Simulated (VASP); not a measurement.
# Hf2ZrGe3 (P6/mmm) in VASP: single point with PBE

Aim: the single point of Hf2ZrGe3 with PBE.

Everything below comes from runs of VASP 6.6.1. Logs are shortened: lines on timing, memory, paths and dates and some standing lists are left out, and cuts for length are marked.

**1. The cell of the first run**

The structure is hexagonal, space group P6/mmm (No. 191). Conventional cell: a = 5.540 Å, b = 5.540 Å, c = 4.556 Å, α = 90.00°, β = 90.00°, γ = 120.00°. Zr (site symmetry 6/mmm) has 6 Hf at 3.20 Å and 12 Ge at 3.59 Å within 4.2 Å. Hf (site symmetry -6m2) has 6 Ge at 2.78 Å and 3 Hf at 3.20 Å and 3 Zr at 3.20 Å within 3.7 Å. Within 3.7 Å of Ge (site symmetry mmm) lie 4 Ge at 2.77 Å and 4 Hf at 2.78 Å and 4 Zr at 3.59 Å.

The cell was generated, and may not be a known phase.

**2. Single point, PBE**

The input, INCAR:

```
PREC = Accurate
ENCUT = 500
EDIFF = 1E-6
ISMEAR = 0
SIGMA = 0.2
LREAL = False
LASPH = True
NELM = 120
ALGO = Normal
ISIF = 2
LWAVE = False
LCHARG = True
GGA = PE
LELF = True
LVHAR = True
NBANDS = 46
GGA_COMPAT = False
```

The input, KPOINTS:

```
Automatic mesh
0
Gamma
  3 3 5
```

The input, POSCAR:

```
Hf2ZrGe3
1.0
    5.5402790294      0.0000000000      0.0000000000
   -2.7701395147      4.7980223835      0.0000000000
    0.0000000000      0.0000000000      4.5559736200
Zr Hf Ge
1 2 3
Direct
    0.0000000000      0.0000000000      0.5000000000
    0.6666666667      0.3333333333      0.5000000000
    0.3333333333      0.6666666667      0.5000000000
    0.0000000000      0.5000000000      0.0000000000
    0.5000000000      0.5000000000      0.0000000000
    0.5000000000      0.0000000000      0.0000000000
```

Potentials or basis: VASP PAW PBE potentials, release 64 (Zr_sv, Hf_pv, Ge_d).

Command:

```
> cat potpaw_PBE.64/Zr_sv/POTCAR potpaw_PBE.64/Hf_pv/POTCAR potpaw_PBE.64/Ge_d/POTCAR > POTCAR
> mpirun -np 1 vasp_std > vasp.out
```

OUTCAR:

```text
PREC = Accurate
   ENCUT = 500
   EDIFF = 1E-6
   ISMEAR = 0
   LREAL = False
   LASPH = True
   NELM = 120
   ISIF = 2
   GGA = PE

 ion  position               nearest neighbor table
   1  0.000  0.000  0.500-   2 3.20   3 3.20   3 3.20   2 3.20   2 3.20   3 3.20
   2  0.667  0.333  0.500-   6 2.78   6 2.78   4 2.78   4 2.78   5 2.78   5 2.78   3 3.20   3 3.20
                             1 3.20   1 3.20   1 3.20   3 3.20
   3  0.333  0.667  0.500-   6 2.78   6 2.78   4 2.78   4 2.78   5 2.78   5 2.78   2 3.20   2 3.20
                             1 3.20   1 3.20   1 3.20   2 3.20
   4  0.000  0.500  0.000-   6 2.77   6 2.77   5 2.77   5 2.77   2 2.78   3 2.78   2 2.78   3 2.78

   5  0.500  0.500  0.000-   6 2.77   6 2.77   4 2.77   4 2.77   2 2.78   3 2.78   2 2.78   3 2.78

   6  0.500  0.000  0.000-   4 2.77   5 2.77   5 2.77   4 2.77   2 2.78   3 2.78   2 2.78   3 2.78

  LATTYP: Found a hexagonal cell.
 ALAT       =     5.5402790294
 C/A-ratio  =     0.8223364917

  Lattice vectors:

 A1 = (   5.5402790294,   0.0000000000,   0.0000000000)
 A2 = (  -2.7701395147,   4.7980223835,   0.0000000000)
 A3 = (   0.0000000000,   0.0000000000,   4.5559736200)

Analysis of symmetry for initial positions (statically):
=====================================================================
 Subroutine PRICEL returns:
 Original cell was already a primitive cell.

 Routine SETGRP: Setting up the symmetry group for a
 hexagonal supercell.

 Subroutine GETGRP returns: Found 24 space group operations
 (whereof 24 operations were pure point group operations)
 out of a pool of 24 trial point group operations.

The static configuration has the point symmetry D_6h.

Analysis of symmetry for dynamics (positions and initial velocities):
=====================================================================
 Subroutine PRICEL returns:
 Original cell was already a primitive cell.

 Routine SETGRP: Setting up the symmetry group for a
 hexagonal supercell.

 Subroutine GETGRP returns: Found 24 space group operations
 (whereof 24 operations were pure point group operations)
 out of a pool of 24 trial point group operations.

The dynamic configuration has the point symmetry D_6h.

 Subroutine INISYM returns: Found 24 space group operations
 (whereof 24 operations are pure point group operations),
 and found     1 'primitive' translations

----------------------------------------------------------------------------------------
[... 87 lines left out ...]
   EDIFFG = 0.1E-04   stopping-criterion for IOM
   NSW    =      0    number of steps for IOM
   IBRION =     -1    ionic relax: 0-MD 1-quasi-New 2-CG
   NFREE  =      0    steps in history (QN), initial steepest desc. (CG)
   ISIF   =      2    stress and relaxation
   ISYM   =      2    0-nonsym 1-usesym 2-fastsym
   POTIM  = 0.5000    time-step for ionic-motion
   TEBEG  =    0.0;   TEEND  =   0.0 temperature during run
   PSTRESS=    0.0 pullay stress
   NELECT =      74.0000    total number of electrons
   NUPDOWN=      -1.0000    fix difference up-down
   EMIN   =  10.00;   EMAX   =-10.00  energy-range for DOS
   EFERMI =   0.00;   METHOD = LEGACY
   ISMEAR =     0;   SIGMA  =   0.20  broadening in eV -4-tet -1-fermi 0-gaus
   EFERMI_NEDOS =   21; number of points for ismear=-14 and -15
   IALGO  =     38    algorithm
   IMIX   =      4    mixing-type and parameters
     AMIX     =   0.40;   BMIX     =  1.00
     AMIX_MAG =   1.60;   BMIX_MAG =  1.00
  volume/ion in A,a.u.               =      20.18       136.21
  Fermi-wavevector in a.u.,A,eV,Ry     =   1.389186  2.625181 26.257033  1.929837
  Thomas-Fermi vector in A             =   2.513241
   LORBIT       =      0    0 simple, 1 ext, 2 COOP (PROOUT), +10 PAW based schemes
   GGA     = PE    functional components
   LHFCALC =     F    Hartree Fock is set to
   AEXX    =    0.0000 exact exchange contribution
   IVDW    =     0    specifies the selected vdW correction
   LEPSILON=     F    determine dielectric tensor
   LRPA    =     F    only Hartree local field effects (RPA)
 non-spin polarized calculation
 Gauss-broadening in eV      SIGMA  =   0.20
  energy-cutoff  :      500.00
  volume of cell :      121.11
 maximum number of plane-waves:      3100
   NGX = 21   NGY = 21   NGZ = 17

 number of electron      73.9999951 magnetization

 Free energy of the ion-electron system (eV)
  ---------------------------------------------------
  ext. energy  EPLUGINS =         0.00000000
  ---------------------------------------------------
  free energy    TOTEN  =       -43.47399559 eV

  energy without entropy =      -43.40407824  energy(sigma->0) =      -43.43903692

 E-fermi :   6.8210     XC(G=0): -11.2902

 val. band max:        6.7800584913   @ k =   0.0000   0.0000   0.2000
 cond. band min:       6.9614749000   @ k =   0.3333   0.0000   0.2000
 fundamental gap:      0.1814164088
 Fermi energy:         6.8210382700

 k-point     1 :       0.0000    0.0000    0.0000
  band No.  band energies     occupation
      1     -42.5613      2.00000
      2     -23.8950      2.00000
      3     -23.8366      2.00000
      4     -23.7992      2.00000
      5     -23.7992      2.00000
      6     -23.5374      2.00000
[... 430 lines left out ...]
     45      10.0305      0.00000
     46      10.2436      0.00000

------------------------ aborting loop because EDIFF is reached ----------------------------------------

  FORCE on cell =-STRESS in cart. coord.  units (eV):
  Direction    XX          YY          ZZ          XY          YZ          ZX
  --------------------------------------------------------------------------------------
  -------------------------------------------------------------------------------------
  Total       -0.0932745     -0.0932745     -0.1540553      0.0000000      0.0000000      0.0000000
  in kB       -1.2339529     -1.2339529     -2.0380368      0.0000000      0.0000000      0.0000000
  external PRESSURE =      -1.5019809 kB  Pullay stress =       0.0000000 kB

 VOLUME and BASIS-vectors are now :
 -----------------------------------------------------------------------------
  energy-cutoff  :      500.00
  volume of cell :      121.11
      direct lattice vectors                 reciprocal lattice vectors
     5.540279029  0.000000000  0.000000000     0.180496324  0.104209601  0.000000000
    -2.770139515  4.798022384  0.000000000     0.000000000  0.208419203  0.000000000
     0.000000000  0.000000000  4.555973620     0.000000000  0.000000000  0.219492052

 POSITION                                       TOTAL-FORCE (eV/Angst)
 -----------------------------------------------------------------------------------
      0.00000      0.00000      2.27799        -0.000000      0.000000     -0.000000
      2.77014      1.59934      2.27799         0.000000     -0.000000      0.000000
     -0.00000      3.19868      2.27799        -0.000000      0.000000     -0.000000
     -1.38507      2.39901      0.00000        -0.000000      0.000000     -0.000000
      1.38507      2.39901      0.00000        -0.000000      0.000000     -0.000000
      2.77014      0.00000      0.00000        -0.000000      0.000000     -0.000000
 -----------------------------------------------------------------------------------
    total drift:                               -0.000000      0.000000     -0.000000

  FREE ENERGIE OF THE ION-ELECTRON SYSTEM (eV)
  ---------------------------------------------------
  free  energy   TOTEN  =       -43.4739955937 eV

  energy  without entropy=      -43.4040782400  energy(sigma->0) =      -43.43903692
```

stdout:

```text
POSCAR found type information on POSCAR ZrHfGe
 POSCAR found :  3 types and       6 ions
 scaLAPACK will be used
 LDA part: xc-table for (Slater+PW92), standard interpolation
 POSCAR, INCAR and KPOINTS ok, starting setup
 FFT: planning ... GRIDC
 FFT: planning ... GRID_SOFT
 FFT: planning ... GRID
 WAVECAR not read
 entering main loop
```

Run time: 56 s. Hardware: 1 thread of Intel Xeon 8481C, shared host; peak memory 0.25 GiB.

Results:

```
Free energy            : -43.4740 eV
Pressure               : -0.2 GPa
Band gap on the k mesh : zero (filled and empty bands touch)
```

Stress tensor (GPa, compression positive):
```
-0.12  0.00  0.00
 0.00 -0.12  0.00
 0.00  0.00 -0.20
```

Levels at points of the mesh, in eV from the Fermi level:
```tsv
k point	band 34	band 35	band 36	band 37	band 38	band 39	band 40	band 41
(0.00, 0.00, 0.00)	-2.35	-2.35	-0.52	-0.12	-0.12	0.84	0.84	1.55
```

Caveat: the k points lie up to 0.44 Å⁻¹ apart; spin-orbit coupling is left out, which moves the levels of the heavy elements.

The gap in the log of VASP goes by the Fermi energy; the results here count the filled bands.